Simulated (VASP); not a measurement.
# Sb2Te2O3 (P-1) in VASP: single point with PBE

Aim: the single point of Sb2Te2O3 with PBE.

All numbers are computed with VASP 6.6.1; they aren't measurements. Logs are shortened: lines on timing, memory, paths and dates and some standing lists are left out, and cuts for length are marked.

## (1) The cell of the first run

The typed cell holds 7 atoms: a = 4.232 Å, b = 5.706 Å, c = 8.395 Å, α = 91.39°, β = 90.92°, γ = 88.45°.

The cell was generated, and may not be a known phase.

## (2) Single point, PBE

INCAR reads:

```
PREC = Accurate
ENCUT = 600
EDIFF = 1E-6
ISMEAR = 0
SIGMA = 0.15
LREAL = F
LASPH = T
NELM = 120
ALGO = Normal
ISIF = 2
LWAVE = F
LCHARG = F
GGA = PE
NBANDS = 29
GGA_COMPAT = F
```

KPOINTS reads:

```
regular mesh
0
Gamma
  3 3 2
```

POSCAR reads:

```
Sb2Te2O3
1.0
    4.2117646737     -0.2509255540     -0.3271709419
    0.4917495123      5.6846657849     -0.0286134231
    0.5029275969     -0.2055227232      8.3775862436
Sb Te O
2 2 3
Direct
    0.0000000000      0.0000000000      0.0000000000
    0.5000000000      0.5000000000      0.5000000000
    0.7897350726      0.4963908561      0.8202492647
    0.2102649274      0.5036091439      0.1797507353
    0.5000000000      0.0000000000      0.0000000000
    0.5000000000      0.5000000000      0.0000000000
    0.0000000000      0.5000000000      0.5000000000
```

Potentials or basis: VASP PAW PBE potentials, release 64 (Sb, Te, O).

The run is started by

```sh
cat potpaw_PBE.64/Sb/POTCAR potpaw_PBE.64/Te/POTCAR potpaw_PBE.64/O/POTCAR > POTCAR
mpirun -np 1 vasp_std > vasp.out
```

OUTCAR:

```text
PREC = Accurate
   ENCUT = 600
   EDIFF = 1E-6
   ISMEAR = 0
   LREAL = F
   LASPH = T
   NELM = 120
   ISIF = 2
   GGA = PE

 ion  position               nearest neighbor table
   1  0.000  0.000  0.000-   5 2.12   5 2.12   3 3.33   4 3.33   3 3.35   4 3.35
   2  0.500  0.500  0.500-   7 2.12   7 2.12   3 2.94   4 2.94
   3  0.790  0.496  0.820-   6 1.96   2 2.94   1 3.33   1 3.35   4 3.48
   4  0.210  0.504  0.180-   6 1.96   2 2.94   1 3.33   1 3.35   3 3.48
   5  0.500  0.000  0.000-   1 2.12   1 2.12
   6  0.500  0.500  0.000-   3 1.96   4 1.96
   7  0.000  0.500  0.500-   2 2.12   2 2.12

  LATTYP: Found a triclinic cell.
 ALAT       =     5.7059671745
 B/A-ratio  =     1.7588119255
 C/A-ratio  =     0.7416619328
 COS(alpha) =     0.0019530794
 COS(beta)  =     0.0270867921
 COS(gamma) =     0.5482957335

  Lattice vectors:

 A1 = (   0.4917495123,   5.6846657849,  -0.0286134231)
 A2 = (   0.9946771092,   5.4791430617,   8.3489728205)
 A3 = (   4.2117646737,  -0.2509255540,  -0.3271709419)

Analysis of symmetry for initial positions (statically):
=====================================================================
 Subroutine PRICEL returns:
 Original cell was already a primitive cell.

 Routine SETGRP: Setting up the symmetry group for a
 triclinic supercell.

 Subroutine GETGRP returns: Found  2 space group operations
 (whereof  2 operations were pure point group operations)
 out of a pool of  2 trial point group operations.

The static configuration has the point symmetry S_2 .

Analysis of symmetry for dynamics (positions and initial velocities):
=====================================================================
 Subroutine PRICEL returns:
 Original cell was already a primitive cell.

 Routine SETGRP: Setting up the symmetry group for a
 triclinic supercell.

 Subroutine GETGRP returns: Found  2 space group operations
 (whereof  2 operations were pure point group operations)
 out of a pool of  2 trial point group operations.

The dynamic configuration has the point symmetry S_2 .

 Subroutine INISYM returns: Found  2 space group operations
 (whereof  2 operations are pure point group operations),
 and found     1 'primitive' translations

----------------------------------------------------------------------------------------

                                     Primitive cell

  volume of cell :     202.5612

  direct lattice vectors                    reciprocal lattice vectors
     4.211764674 -0.250925554 -0.327170942     0.235079111 -0.020408969 -0.014613073
     0.491749512  5.684665785 -0.028613423     0.010709810  0.175003763  0.003650334
     0.502927597 -0.205522723  8.377586244     0.009217154 -0.000199313  0.118807906

  length of vectors
     4.231898643  5.705967175  8.395184752     0.236415432  0.175369159  0.119165071

  position of ions in fractional coordinates (direct lattice)
     0.000000000  0.000000000  0.000000000
     0.500000000  0.500000000  0.500000000
     0.789735073  0.496390856  0.820249265
     0.210264927  0.503609144  0.179750735
     0.500000000  1.000000000  0.000000000
     0.500000000  0.500000000  0.000000000
     1.000000000  0.500000000  0.500000000

  ion indices of the primitive-cell ions
   primitive index   ion index
                 1           1
                 2           2
                 3           3
                 4           4
                 5           5
                 6           6
                 7           7

----------------------------------------------------------------------------------------

 KPOINTS: regular mesh

Automatic generation of k-mesh.
 Grid dimensions read from file:
 generate k-points for:    3    3    2

 Generating k-lattice:

  Cartesian coordinates                     Fractional coordinates (reciprocal lattice)
     0.078359704 -0.006802990 -0.004871024     0.333333333 -0.000000000 -0.000000000
     0.003569937  0.058334588  0.001216778     0.000000000  0.333333333  0.000000000
     0.004608577 -0.000099657  0.059403953     0.000000000  0.000000000  0.500000000

  Length of vectors
     0.078805144  0.058456386  0.059582535

  Shift w.r.t. Gamma in fractional coordinates (k-lattice)
     0.000000000  0.000000000  0.000000000

 Subroutine IBZKPT returns following result:
 ===========================================

 Found     10 irreducible k-points:

 Following reciprocal coordinates:
            Coordinates               Weight
  0.000000  0.000000  0.000000      1.000000
  0.333333  0.000000  0.000000      2.000000
 -0.000000  0.333333  0.000000      2.000000
  0.333333  0.333333  0.000000      2.000000
 -0.333333  0.333333  0.000000      2.000000
 -0.000000 -0.000000  0.500000      1.000000
  0.333333 -0.000000  0.500000      2.000000
 -0.000000  0.333333  0.500000      2.000000
  0.333333  0.333333  0.500000      2.000000
 -0.333333  0.333333  0.500000      2.000000
   k-points           NKPTS =     10   k-points in BZ     NKDIM =     10   number of bands    NBANDS=     29
   number of dos      NEDOS =    301   number of ions     NIONS =      7
   total plane-waves  NPLWV = 120960
   dimension x,y,z NGX =    36 NGY =   48 NGZ =   70
   dimension x,y,z NGXF=    72 NGYF=   96 NGZF=  140
   ions per type =               2   2   3
   NGX,Y,Z   is equivalent  to a cutoff of  14.14, 13.99, 13.86 a.u.
   NGXF,Y,Z  is equivalent  to a cutoff of  28.28, 27.97, 27.72 a.u.
 SYSTEM =  unknown system
   PREC   = accura    normal or accurate (medium, high low for compatibility)
   ISTART =      0    job   : 0-new  1-cont  2-samecut
   ICHARG =      2    charge: 1-file 2-atom 10-const
   ISPIN  =      1    spin polarized calculation?
   LNONCOLLINEAR =      F non collinear calculations
   LSORBIT =      F    spin-orbit coupling
   LASPH  =      T    aspherical Exc in radial PAW
   ENCUT  =  600.0 eV  44.10 Ry    6.64 a.u.   8.45 11.40 16.77*2*pi/ulx,y,z
   NELM   =    120;   NELMIN=  2; NELMDL= -5     # of ELM steps
   EDIFF  = 0.1E-05   stopping-criterion for ELM
   LREAL  =      F    real-space projection
   EDIFFG = 0.1E-04   stopping-criterion for IOM
   NSW    =      0    number of steps for IOM
   IBRION =     -1    ionic relax: 0-MD 1-quasi-New 2-CG
   NFREE  =      0    steps in history (QN), initial steepest desc. (CG)
   ISIF   =      2    stress and relaxation
   ISYM   =      2    0-nonsym 1-usesym 2-fastsym
   POTIM  = 0.5000    time-step for ionic-motion
   TEBEG  =    0.0;   TEEND  =   0.0 temperature during run
   PSTRESS=    0.0 pullay stress
   NELECT =      40.0000    total number of electrons
   NUPDOWN=      -1.0000    fix difference up-down
   EMIN   =  10.00;   EMAX   =-10.00  energy-range for DOS
   EFERMI =   0.00;   METHOD = LEGACY
   ISMEAR =     0;   SIGMA  =   0.15  broadening in eV -4-tet -1-fermi 0-gaus
   EFERMI_NEDOS =   21; number of points for ismear=-14 and -15
   IALGO  =     38    algorithm
   IMIX   =      4    mixing-type and parameters
     AMIX     =   0.40;   BMIX     =  1.00
     AMIX_MAG =   1.60;   BMIX_MAG =  1.00
  volume/ion in A,a.u.               =      28.94       195.28
  Fermi-wavevector in a.u.,A,eV,Ry     =   0.953329  1.801530 12.365465  0.908836
  Thomas-Fermi vector in A             =   2.081974
   LORBIT       =      0    0 simple, 1 ext, 2 COOP (PROOUT), +10 PAW based schemes
   GGA     = PE    functional components
   LHFCALC =     F    Hartree Fock is set to
   AEXX    =    0.0000 exact exchange contribution
   IVDW    =     0    specifies the selected vdW correction
   LEPSILON=     F    determine dielectric tensor
   LRPA    =     F    only Hartree local field effects (RPA)
 non-spin polarized calculation
 Gauss-broadening in eV      SIGMA  =   0.15
  energy-cutoff  :      600.00
  volume of cell :      202.56
 maximum number of plane-waves:      6775
 NGX is ok and might be reduce to    36

 number of electron      40.0000014 magnetization

 Free energy of the ion-electron system (eV)
  ---------------------------------------------------
  ext. energy  EPLUGINS =         0.00000000
  ---------------------------------------------------
  free energy    TOTEN  =       -30.85441408 eV

  energy without entropy =      -30.82583180  energy(sigma->0) =      -30.84012294

 E-fermi :   3.1039     XC(G=0):  -7.8576

 val. band max:        3.0454957361   @ k =   0.3333  -0.0000   0.5000
 cond. band min:       3.2159380760   @ k =   0.3333  -0.0000   0.5000
 fundamental gap:      0.1704423399
 Fermi energy:         3.1039049360

 k-point     1 :       0.0000    0.0000    0.0000
  band No.  band energies     occupation
      1     -16.4029      2.00000
      2     -14.9964      2.00000
      3     -14.1104      2.00000
      4      -9.1377      2.00000
      5      -7.4773      2.00000
      6      -4.4081      2.00000
[... 21 lines left out ...]
     28       8.5973      0.00000
     29       9.5276      0.00000

 k-point     2 :       0.3333    0.0000    0.0000
  band No.  band energies     occupation
      1     -16.3205      2.00000
      2     -14.9138      2.00000
      3     -14.0222      2.00000
      4      -9.3939      2.00000
      5      -7.7409      2.00000
      6      -6.1957      2.00000
[... 21 lines left out ...]
     28       8.1564      0.00000
     29       8.6110      0.00000

 k-point     3 :      -0.0000    0.3333    0.0000
  band No.  band energies     occupation
      1     -16.3858      2.00000
      2     -14.9959      2.00000
      3     -14.1432      2.00000
      4      -9.1181      2.00000
      5      -7.4242      2.00000
      6      -4.3469      2.00000
[... 190 lines left out ...]
      5      -7.0801      2.00000
      6      -6.6308      2.00000
[... 21 lines left out ...]
     28       8.6532      0.00000
     29       8.8799      0.00000

 k-point    10 :      -0.3333    0.3333    0.5000
  band No.  band energies     occupation
      1     -16.3066      2.00000
      2     -14.9137      2.00000
      3     -14.0483      2.00000
      4      -9.4310      2.00000
      5      -7.0801      2.00000
      6      -6.6369      2.00000
[... 21 lines left out ...]
     28       8.6575      0.00000
     29       8.8201      0.00000

------------------------ aborting loop because EDIFF is reached ----------------------------------------

  FORCE on cell =-STRESS in cart. coord.  units (eV):
  Direction    XX          YY          ZZ          XY          YZ          ZX
  --------------------------------------------------------------------------------------
  -------------------------------------------------------------------------------------
  Total       -0.3431016      0.3504753     -0.2789135     -0.1399849      0.0980905     -0.0098136
  in kB       -2.7137960      2.7721184     -2.2060935     -1.1072245      0.7758565     -0.0776218
  external PRESSURE =      -0.7159237 kB  Pullay stress =       0.0000000 kB

 VOLUME and BASIS-vectors are now :
 -----------------------------------------------------------------------------
  energy-cutoff  :      600.00
  volume of cell :      202.56
      direct lattice vectors                 reciprocal lattice vectors
     4.211764674 -0.250925554 -0.327170942     0.235079111 -0.020408969 -0.014613073
     0.491749512  5.684665785 -0.028613423     0.010709810  0.175003763  0.003650334
     0.502927597 -0.205522723  8.377586244     0.009217154 -0.000199313  0.118807906

 POSITION                                       TOTAL-FORCE (eV/Angst)
 -----------------------------------------------------------------------------------
      0.00000      0.00000      0.00000        -0.000000     -0.000000      0.000000
      2.60322      2.61411      4.01090         0.000000     -0.000000      0.000000
      3.98280      2.45507      6.59913        -0.011715     -0.002585      0.047037
      1.22364      2.77315      1.42267         0.011715      0.002585     -0.047037
      2.10588     -0.12546     -0.16359        -0.000000     -0.000000     -0.000000
      2.35176      2.71687     -0.17789        -0.000000     -0.000000      0.000000
      0.49734      2.73957      4.17449         0.000000     -0.000000      0.000000
 -----------------------------------------------------------------------------------
    total drift:                                0.000000      0.000000     -0.000000

  FREE ENERGIE OF THE ION-ELECTRON SYSTEM (eV)
  ---------------------------------------------------
  free  energy   TOTEN  =       -30.8544140780 eV

  energy  without entropy=      -30.8258318032  energy(sigma->0) =      -30.84012294
```

Run time: 2.4 min. Hardware: 1 thread of Intel Xeon 8481C, shared host; peak memory 0.37 GiB.

Results:

| Item | Value |
| --- | --- |
| Free energy | -30.8544 eV |
| Pressure | -0.1 GPa |
| Largest force | 0.049 eV/Å |
| Band gap on the k mesh | zero (bands 20 and 21 overlap by 0.43 eV) |

Forces on the atoms (eV/Å):
```
Sb   0.000  0.000  0.000
Sb   0.000  0.000  0.000
Te  -0.012 -0.003  0.047
Te   0.012  0.003 -0.047
O    0.000  0.000  0.000
O    0.000  0.000  0.000
O    0.000  0.000  0.000
```

Stress tensor (GPa, compression positive):
```
-0.27 -0.11 -0.01
-0.11  0.28  0.08
-0.01  0.08 -0.22
```

Levels at points of the mesh, in eV from the Fermi level:
| k point | band 18 | band 19 | band 20 | band 21 | band 22 | band 23 |
| --- | --- | --- | --- | --- | --- | --- |
| (0.00, 0.00, 0.00) | -1.60 | -1.20 | -0.82 | 1.09 | 1.12 | 1.41 |
| (0.00, 0.00, 0.50) | -1.58 | -0.91 | 0.16 | 1.38 | 1.63 | 1.87 |

Caveat: the k points lie up to 0.50 Å⁻¹ apart; semilocal functionals underestimate gaps, and a narrow one can read as zero; spin-orbit coupling is left out, which moves the levels of the heavy elements.

The gap in the log of VASP goes by the Fermi energy; the results here count the filled bands.